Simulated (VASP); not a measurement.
# Ge (I4_1/amd) in VASP: notebook

Ge is run at these levels: BLYP+D3(BJ), PBEsol; tasks: single point, relaxation of cell and atoms.

Everything below comes from runs of VASP 6.6.1. Logs are shortened: lines on timing, memory, paths and dates and some standing lists are left out, and cuts for length are marked.

## 1. The cell of the first run

It takes space group I4_1/amd (No. 141, tetragonal). Conventional cell: a = 5.180 Å, b = 5.180 Å, c = 2.859 Å, α = 90.00°, β = 90.00°, γ = 90.00°. Within 3.5 Å of Ge (site symmetry -4m2) lie 10 Ge at 2.69 to 3.36 Å.

## 2. Single point, BLYP+D3(BJ)

INCAR reads:

```
PREC = Accurate ; ENCUT = 520
EDIFF = 1E-7 ; ISMEAR = 1
SIGMA = 0.1 ; LREAL = F
LASPH = T ; NELM = 80
ALGO = Normal ; ISIF = 2
LWAVE = F ; LCHARG = T
GGA = B5 ; ALDAX = 1.0
AGGAX = 1.0 ; AGGAC = 1.0
ALDAC = 0.0 ; IVDW = 12
VDW_S6 = 1.0 ; VDW_S8 = 2.6996
VDW_A1 = 0.4298 ; VDW_A2 = 4.2359
LELF = T ; LVHAR = T
NBANDS = 21
```

KPOINTS reads:

```
Automatic mesh
0
Gamma
  12 12 12
```

POSCAR reads:

```
Ge
1.0
   -2.5900061869      2.5900061869      1.4295924438
    2.5900061869     -2.5900061869      1.4295924438
    2.5900061869      2.5900061869     -1.4295924438
Ge
2
Direct
    0.2500000000      0.7500000000      0.5000000000
    0.5000000000      0.5000000000      0.0000000000
```

Potentials or basis: VASP PAW PBE potentials, release 64 (Ge_d).

On the command line:

```bash
$ cat potpaw_PBE.64/Ge_d/POTCAR > POTCAR
$ mpirun -np 1 vasp_std > vasp.out
```

OUTCAR:

```text
PREC = Accurate
   ENCUT = 520
   EDIFF = 1E-7
   ISMEAR = 1
   LREAL = F
   LASPH = T
   NELM = 80
   ISIF = 2
   GGA = B5
   IVDW = 12
 IVDW          = 12

 ion  position               nearest neighbor table
   1  0.250  0.750  0.500-   2 2.69   2 2.69   2 2.69   2 2.69
   2  0.500  0.500  0.000-   1 2.69   1 2.69   1 2.69   1 2.69

  LATTYP: Found a body centered tetragonal cell.
 ALAT       =     5.1800123738
 C/A-ratio  =     0.5519648760

  Lattice vectors:

 A1 = (  -2.5900061869,   2.5900061869,   1.4295924438)
 A2 = (   2.5900061869,  -2.5900061869,   1.4295924438)
 A3 = (   2.5900061869,   2.5900061869,  -1.4295924438)

Analysis of symmetry for initial positions (statically):
=====================================================================
 Subroutine PRICEL returns:
 Original cell was already a primitive cell.

 Routine SETGRP: Setting up the symmetry group for a
 body centered tetragonal supercell.

 Subroutine GETGRP returns: Found 16 space group operations
 (whereof  8 operations were pure point group operations)
 out of a pool of 16 trial point group operations.

The static configuration has the point symmetry D_2d.
 The point group associated with its full space group is D_4h.

Analysis of symmetry for dynamics (positions and initial velocities):
=====================================================================
 Subroutine PRICEL returns:
 Original cell was already a primitive cell.

 Routine SETGRP: Setting up the symmetry group for a
 body centered tetragonal supercell.

 Subroutine GETGRP returns: Found 16 space group operations
 (whereof  8 operations were pure point group operations)
 out of a pool of 16 trial point group operations.

The dynamic configuration has the point symmetry D_2d.
 The point group associated with its full space group is D_4h.

 Subroutine INISYM returns: Found 16 space group operations
 (whereof  8 operations are pure point group operations),
 and found     1 'primitive' translations

----------------------------------------------------------------------------------------

                                     Primitive cell

  volume of cell :      38.3596

  direct lattice vectors                    reciprocal lattice vectors
    -2.590006187  2.590006187  1.429592444     0.000000000  0.193049732  0.349750030
     2.590006187 -2.590006187  1.429592444     0.193049732  0.000000000  0.349750030
     2.590006187  2.590006187 -1.429592444     0.193049732  0.193049732  0.000000000

  length of vectors
     3.931920479  3.931920479  3.931920479     0.399491280  0.399491280  0.273013549

  position of ions in fractional coordinates (direct lattice)
     0.250000000  0.750000000  0.500000000
     0.500000000  0.500000000  0.000000000

  ion indices of the primitive-cell ions
   primitive index   ion index
                 1           1
                 2           2

----------------------------------------------------------------------------------------

 KPOINTS: Automatic mesh

Automatic generation of k-mesh.
 Grid dimensions read from file:
 generate k-points for:   12   12   12

 Generating k-lattice:

  Cartesian coordinates                     Fractional coordinates (reciprocal lattice)
     0.000000000  0.016087478  0.029145836     0.083333333  0.000000000 -0.000000000
     0.016087478  0.000000000  0.029145836     0.000000000  0.083333333 -0.000000000
     0.016087478  0.016087478  0.000000000     0.000000000  0.000000000  0.083333333

  Length of vectors
     0.033290940  0.033290940  0.022751129

  Shift w.r.t. Gamma in fractional coordinates (k-lattice)
     0.000000000  0.000000000  0.000000000

 Subroutine IBZKPT returns following result:
 ===========================================

 Found    163 irreducible k-points:

 Following reciprocal coordinates:
            Coordinates               Weight
  0.000000  0.000000  0.000000      1.000000
  0.083333  0.000000 -0.000000      8.000000
  0.166667  0.000000 -0.000000      8.000000
  0.250000  0.000000 -0.000000      8.000000
  0.333333  0.000000 -0.000000      8.000000
  0.416667  0.000000 -0.000000      8.000000
[... 16 lines left out ...]
  0.500000  0.166667 -0.000000     16.000000
 -0.416667  0.166667  0.000000     16.000000
 [... further k-points ...]
   k-points           NKPTS =    163   k-points in BZ     NKDIM =    163   number of bands    NBANDS=     21
   number of dos      NEDOS =    301   number of ions     NIONS =      2
   total plane-waves  NPLWV =  27000
   dimension x,y,z NGX =    30 NGY =   30 NGZ =   30
   dimension x,y,z NGXF=    60 NGYF=   60 NGZF=   60
   ions per type =               2
   NGX,Y,Z   is equivalent  to a cutoff of  12.68, 12.68, 12.68 a.u.
   NGXF,Y,Z  is equivalent  to a cutoff of  25.37, 25.37, 25.37 a.u.
 SYSTEM =  unknown system
   PREC   = accura    normal or accurate (medium, high low for compatibility)
   ISTART =      0    job   : 0-new  1-cont  2-samecut
   ICHARG =      2    charge: 1-file 2-atom 10-const
   ISPIN  =      1    spin polarized calculation?
   LNONCOLLINEAR =      F non collinear calculations
   LSORBIT =      F    spin-orbit coupling
   LASPH  =      T    aspherical Exc in radial PAW
   ENCUT  =  520.0 eV  38.22 Ry    6.18 a.u.   7.31  7.31  7.31*2*pi/ulx,y,z
   NELM   =     80;   NELMIN=  2; NELMDL= -5     # of ELM steps
   EDIFF  = 0.1E-06   stopping-criterion for ELM
   LREAL  =      F    real-space projection
   EDIFFG = 0.1E-05   stopping-criterion for IOM
   NSW    =      0    number of steps for IOM
   IBRION =     -1    ionic relax: 0-MD 1-quasi-New 2-CG
   NFREE  =      0    steps in history (QN), initial steepest desc. (CG)
   ISIF   =      2    stress and relaxation
   ISYM   =      2    0-nonsym 1-usesym 2-fastsym
   POTIM  = 0.5000    time-step for ionic-motion
   TEBEG  =    0.0;   TEEND  =   0.0 temperature during run
   PSTRESS=    0.0 pullay stress
   NELECT =      28.0000    total number of electrons
   NUPDOWN=      -1.0000    fix difference up-down
   EMIN   =  10.00;   EMAX   =-10.00  energy-range for DOS
   EFERMI =   0.00;   METHOD = LEGACY
   ISMEAR =     1;   SIGMA  =   0.10  broadening in eV -4-tet -1-fermi 0-gaus
   EFERMI_NEDOS =   21; number of points for ismear=-14 and -15
   IALGO  =     38    algorithm
   IMIX   =      4    mixing-type and parameters
     AMIX     =   0.40;   BMIX     =  1.00
     AMIX_MAG =   1.60;   BMIX_MAG =  1.00
  volume/ion in A,a.u.               =      19.18       129.43
  Fermi-wavevector in a.u.,A,eV,Ry     =   1.474018  2.785491 29.561788  2.172730
  Thomas-Fermi vector in A             =   2.588841
   LORBIT       =      0    0 simple, 1 ext, 2 COOP (PROOUT), +10 PAW based schemes
   GGA     = B5    functional components
   LHFCALC =     F    Hartree Fock is set to
   AEXX    =    0.0000 exact exchange contribution
   IVDW    =    12    specifies the selected vdW correction
   LEPSILON=     F    determine dielectric tensor
   LRPA    =     F    only Hartree local field effects (RPA)
 non-spin polarized calculation
 Methfessel and Paxton  Order N= 1 SIGMA  =   0.10
  energy-cutoff  :      520.00
  volume of cell :       38.36
 maximum number of plane-waves:      1053
 NGX is ok and might be reduce to    30

 number of electron      28.0000018 magnetization

 Free energy of the ion-electron system (eV)
  ---------------------------------------------------
  ext. energy  EPLUGINS =         0.00000000
  ---------------------------------------------------
  free energy    TOTEN  =        -6.84129564 eV

  energy without entropy =       -6.84110468  energy(sigma->0) =       -6.84123199

 E-fermi :   6.8485     XC(G=0): -10.5249

 val. band max:        6.8074206525   @ k =   0.3333   0.1667  -0.0000
 cond. band min:       6.8695901153   @ k =   0.4167   0.0833   0.0833
 fundamental gap:      0.0621694628
 Fermi energy:         6.8485415617

 k-point     1 :       0.0000    0.0000    0.0000
  band No.  band energies     occupation
      1     -17.8461      2.00000
      2     -17.7981      2.00000
      3     -17.7710      2.00000
      4     -17.7669      2.00000
      5     -17.6808      2.00000
      6     -17.6808      2.00000
[... 13 lines left out ...]
     20      18.6043      0.00000
     21      19.4587      0.00000

 k-point     2 :       0.0833    0.0000   -0.0000
  band No.  band energies     occupation
      1     -17.8437      2.00000
      2     -17.7905      2.00000
      3     -17.7678      2.00000
      4     -17.7579      2.00000
      5     -17.6866      2.00000
      6     -17.6854      2.00000
[... 13 lines left out ...]
     20      18.4776      0.00000
     21      19.2125      0.00000

 k-point     3 :       0.1667    0.0000   -0.0000
  band No.  band energies     occupation
      1     -17.8362      2.00000
      2     -17.7714      2.00000
      3     -17.7592      2.00000
      4     -17.7377      2.00000
      5     -17.6990      2.00000
      6     -17.6890      2.00000
[... 13 lines left out ...]
     20      17.0603      0.00000
     21      17.8414      0.00000

 k-point     4 :       0.2500    0.0000   -0.0000
  band No.  band energies     occupation
      1     -17.8256      2.00000
      2     -17.7522      2.00000
      3     -17.7484      2.00000
      4     -17.7274      2.00000
      5     -17.7121      2.00000
      6     -17.6875      2.00000
[... 13 lines left out ...]
     20      15.8736      0.00000
     21      17.7482      0.00000

 k-point     5 :       0.3333    0.0000   -0.0000
  band No.  band energies     occupation
      1     -17.8153      2.00000
      2     -17.7446      2.00000
      3     -17.7434      2.00000
      4     -17.7364      2.00000
      5     -17.7158      2.00000
      6     -17.6966      2.00000
[... 13 lines left out ...]
     20      15.3234      0.00000
     21      18.4602      0.00000
[... 382 lines left out ...]
     20      17.8503      0.00000
     21      18.7795      0.00000

 k-point    22 :       0.4167    0.1667   -0.0000
  band No.  band energies     occupation
      1     -17.8031      2.00000
      2     -17.7641      2.00000
      3     -17.7507      2.00000
      4     -17.7198      2.00000
      5     -17.7150      2.00000
      6     -17.6905      2.00000
[... 13 lines left out ...]
     20      17.6955      0.00000
     21      18.2463      0.00000

 k-point    23 :       0.5000    0.1667   -0.0000
  band No.  band energies     occupation
      1     -17.8003      2.00000
      2     -17.7599      2.00000
      3     -17.7516      2.00000
      4     -17.7239      2.00000
      5     -17.7100      2.00000
      6     -17.6920      2.00000
[... 13 lines left out ...]
     20      17.4352      0.00000
     21      18.7382      0.00000

 k-point    24 :      -0.4167    0.1667    0.0000
  band No.  band energies     occupation
      1     -17.8053      2.00000
      2     -17.7609      2.00000
      3     -17.7514      2.00000
      4     -17.7290      2.00000
      5     -17.7082      2.00000
      6     -17.6910      2.00000
[... 13 lines left out ...]
     20      17.3471      0.00000
     21      17.8127      0.00000

 [... further k-points ...]

------------------------ aborting loop because EDIFF is reached ----------------------------------------

 Edisp (eV)   -1.60152

 E8    (eV) :    -1.1880

  FORCE on cell =-STRESS in cart. coord.  units (eV):
  Direction    XX          YY          ZZ          XY          YZ          ZX
  --------------------------------------------------------------------------------------
  -------------------------------------------------------------------------------------
  Total       0.02293     0.02293     0.03865     0.00000     0.00000     0.00000
  in kB       0.95763     0.95763     1.61451     0.00000     0.00000     0.00000
  external pressure =        1.18 kB  Pullay stress =        0.00 kB

 VOLUME and BASIS-vectors are now :
 -----------------------------------------------------------------------------
  energy-cutoff  :      520.00
  volume of cell :       38.36
      direct lattice vectors                 reciprocal lattice vectors
    -2.590006187  2.590006187  1.429592444     0.000000000  0.193049732  0.349750030
     2.590006187 -2.590006187  1.429592444     0.193049732  0.000000000  0.349750030
     2.590006187  2.590006187 -1.429592444     0.193049732  0.193049732  0.000000000

 POSITION                                       TOTAL-FORCE (eV/Angst)
 -----------------------------------------------------------------------------------
      2.59001      0.00000      0.71480         0.000000     -0.000000     -0.000000
      0.00000      0.00000      1.42959        -0.000000      0.000000      0.000000
 -----------------------------------------------------------------------------------
    total drift:                                0.000000     -0.000000      0.000000

  FREE ENERGIE OF THE ION-ELECTRON SYSTEM (eV)
  ---------------------------------------------------
  free  energy   TOTEN  =        -8.4428125465 eV

  energy  without entropy=       -8.4426215817  energy(sigma->0) =       -8.44274889
```

Run time: 2.2 min. Hardware: 1 thread of Intel Xeon Platinum 8259CL at 2.50GHz (Skylake/Cascade Lake), shared host; peak memory 0.25 GiB.

What came out:

```yaml
Free_energy: -8.4428 eV
Pressure: 0.1 GPa
Band_gap_on_the_k_mesh: zero (bands 14 and 15 overlap by 4.87 eV)
Dispersion_energy_per_atom: -0.801 eV
```

Caveat: the PAW data sets were made with another functional, which shifts forces and pressure a little.

## 3. Relaxation of cell and atoms, PBEsol

This run uses another cell than the first one, of 18.52 Å³/atom.

INCAR reads:

```
ALGO     = Normal         # electronic algorithm
EDIFF    = 1E-6           # SCF threshold, eV
EDIFFG   = -0.01          # ionic threshold
ENCUT    = 600            # plane-wave cutoff, eV
GGA      = PS             # functional
IBRION   = 2              # ionic algorithm
ISIF     = 3              # what is computed and relaxed
ISMEAR   = 1              # smearing method
LASPH    = T              # aspherical terms in the spheres
LCHARG   = F              # write CHGCAR
LREAL    = F              # projectors in reciprocal space
LWAVE    = F              # write WAVECAR
NELM     = 100            # most SCF steps
NSW      = 80             # ionic steps
PREC     = Accurate       # precision mode
SIGMA    = 0.1            # smearing width, eV
```

KPOINTS reads:

```
k-points
0
Gamma
  12 12 12
```

POSCAR reads:

```
Ge
1.0
   -2.5744900000      2.5744900000      1.3974130000
    2.5744900000     -2.5744900000      1.3974130000
    2.5744900000      2.5744900000     -1.3974130000
Ge
2
Direct
    0.2500000000      0.7500000000      0.5000000000
    0.5000000000      0.5000000000      0.0000000000
```

Potentials or basis: VASP PAW PBE potentials, release 64 (Ge_d).

On the command line:

```bash
$ cat potpaw_PBE.64/Ge_d/POTCAR > POTCAR
$ mpirun -np 1 vasp_std > vasp.out
```

Run time: 6.6 min. Hardware: 1 thread of Intel Xeon Platinum 8259CL at 2.50GHz (Skylake/Cascade Lake), shared host; peak memory 0.27 GiB.

Results (log left out):

* Free energy: -9.5400 eV
* Relaxed volume: 18.32 Å³/atom
* Relaxed cell: a = 3.878 Å, b = 3.878 Å, c = 3.878 Å, α = 97.51°, β = 97.51°, γ = 137.62°
* Space group after relaxing (to 0.1 Å): I4_1/amd (No. 141)
* Energy gained by relaxing: 0.8 meV/atom
* Ionic steps: 10
* Pressure after relaxing: 0.0 GPa
* Band gap on the k mesh: zero (bands 14 and 15 overlap by 5.25 eV)

The path:
| step | energy change (eV) | largest force (eV/Å) | pressure (GPa) | volume (Å³) |
| --- | --- | --- | --- | --- |
| 1 | 0.0000 | 0.0000 | -0.87 | 37.05 |
| 2 | -0.0012 | 0.0000 | 0.46 | 36.51 |
| 3 | -0.0013 | 0.0000 | -0.23 | 36.65 |
| 4 | -0.0013 | 0.0000 | 0.44 | 36.57 |
| 5 | -0.0013 | 0.0000 | 0.09 | 36.61 |
| 6 | -0.0013 | 0.0000 | 0.18 | 36.60 |
| 7 | -0.0016 | 0.0000 | 0.35 | 36.63 |
| 8 | -0.0016 | 0.0000 | 0.23 | 36.64 |
| 9 | -0.0015 | 0.0000 | 0.26 | 36.67 |
| 10 | -0.0016 | 0.0000 | 0.04 | 36.65 |

Final structure:
```cif
data_structure
_symmetry_space_group_name_H-M 'P 1'
_symmetry_Int_Tables_number 1
_cell_length_a 3.8779
_cell_length_b 3.8779
_cell_length_c 3.8779
_cell_angle_alpha 97.507
_cell_angle_beta 97.507
_cell_angle_gamma 137.622
_cell_volume 36.65
loop_
_atom_site_label
_atom_site_type_symbol
_atom_site_fract_x
_atom_site_fract_y
_atom_site_fract_z
_atom_site_occupancy
Ge1 Ge 0.25000 0.75000 0.50000 1
Ge2 Ge 0.50000 0.50000 0.00000 1
```

Levels at points of the mesh, in eV from the Fermi level:
| k point | band 12 | band 13 | band 14 | band 15 | band 16 | band 17 |
| --- | --- | --- | --- | --- | --- | --- |
| (0.00, 0.00, 0.00) | -3.91 | -2.33 | -2.33 | 3.26 | 7.75 | 7.75 |
| (0.50, 0.00, 0.00) | -6.48 | -2.62 | -2.01 | -1.43 | 2.42 | 3.61 |
| (0.50, 0.50, 0.00) | -10.62 | 0.66 | 0.66 | 2.02 | 2.02 | 7.40 |
| (0.50, 0.50, 0.50) | -8.86 | -5.99 | -5.99 | 5.98 | 5.98 | 11.27 |

Caveat: the PAW data sets were made with another functional, which shifts forces and pressure a little.

## 4. Relaxation of cell and atoms, BLYP+D3(BJ)

This run uses another cell than the first one, of 18.52 Å³/atom.

INCAR reads:

```
AGGAC = 1.0 ; AGGAX = 1.0
ALDAC = 0.0 ; ALDAX = 1.0
ALGO = Normal ; EDIFF = 1E-6
EDIFFG = -0.01 ; ENCUT = 600
GGA = B5 ; IBRION = 2
ISIF = 3 ; ISMEAR = 1
IVDW = 12 ; LASPH = True
LCHARG = False ; LREAL = False
LWAVE = False ; NELM = 80
NSW = 80 ; PREC = Accurate
SIGMA = 0.1 ; VDW_A1 = 0.4298
VDW_A2 = 4.2359 ; VDW_S6 = 1.0
VDW_S8 = 2.6996
```

KPOINTS is that of step 3.

POSCAR is that of step 3.

On the command line:

```bash
$ cat potpaw_PBE.64/Ge_d/POTCAR > POTCAR
$ mpirun -np 1 vasp_std > vasp.out
```

It took 7.6 min on 1 thread of Intel Xeon Platinum 8259CL at 2.50GHz (Skylake/Cascade Lake), shared host; peak memory 0.27 GiB.

It converged, with:

```yaml
Free_energy: -8.4426 eV
Relaxed_volume: 19.20 Å³/atom
Relaxed_cell: a = 3.932 Å, b = 3.932 Å, c = 3.932 Å, α = 97.61°, β = 97.61°, γ = 137.31°
Space_group_after_relaxing_to_0.1_Å: I4_1/amd (No. 141)
Energy_gained_by_relaxing: 6.0 meV/atom
Ionic_steps: 9
Pressure_after_relaxing: 0.0 GPa
Band_gap_on_the_k_mesh: zero (bands 14 and 15 overlap by 4.88 eV)
Dispersion_energy_per_atom: -0.800 eV
```

The path:
```csv
step,energy change (eV),largest force (eV/Å),pressure (GPa),volume (Å³)
1,0.0000,0.0000,2.39,37.05
2,-0.0111,0.0000,0.18,38.55
3,-0.0107,0.0000,-0.55,38.75
4,-0.0109,0.0000,-0.24,38.62
5,-0.0110,0.0000,-0.28,38.59
6,-0.0117,0.0000,-0.29,38.60
7,-0.0119,0.0000,-0.24,38.60
8,-0.0119,0.0000,-0.25,38.60
9,-0.0120,0.0000,0.05,38.40
```

Final structure:
```
Ge
1.0
    -2.58987    2.58987    1.43120
     2.58987   -2.58987    1.43120
     2.58987    2.58987   -1.43120
Ge
2
Direct
  0.25000 0.75000 0.50000
  0.50000 0.50000 0.00000
```

Levels at points of the mesh, in eV from the Fermi level:
```
           k point  band 11  band 12  band 13  band 14  band 15  band 16  band 17  band 18
(0.00, 0.00, 0.00)   -12.97    -4.16    -2.13    -2.13     3.91     7.39     7.39     7.41
(0.50, 0.00, 0.00)    -8.17    -6.29    -2.68    -1.82    -1.34     2.81     3.42     5.34
(0.50, 0.50, 0.00)   -10.30   -10.30     0.73     0.73     2.06     2.06     6.93     6.93
(0.50, 0.50, 0.50)    -8.75    -8.75    -5.48    -5.48     5.64     5.64    10.60    10.60
```

Caveat: the PAW data sets were made with another functional, which shifts forces and pressure a little.

## 5. The runs side by side

```tsv
task	level	cell	cutoff (eV)	gap on the mesh (eV)	pressure (GPa)	relaxed volume (Å³/atom)
single point	BLYP+D3(BJ)	a = 3.932 Å, angles 97.6, 97.6, 137.4°, 2 atoms	520	none	0.1	-
relaxation of cell and atoms	PBEsol	relaxed from a = 3.900 Å, angles 97.4, 97.4, 138.0°, 2 atoms	600	none	0.0	18.32
relaxation of cell and atoms	BLYP+D3(BJ)	relaxed from a = 3.900 Å, angles 97.4, 97.4, 138.0°, 2 atoms	600	none	0.0	19.20
```

Alike in all rows: potentials or basis VASP PAW PBE potentials, release 64 (Ge_d); no spin polarisation; k mesh 12 × 12 × 12; smearing methfessel-paxton 0.1 eV.

Caveats: the PAW data sets were made with another functional, which shifts forces and pressure a little.

Absolute energies hang on the potentials; compare differences alone.

The gap in the log of VASP goes by the Fermi energy; the results here count the filled bands.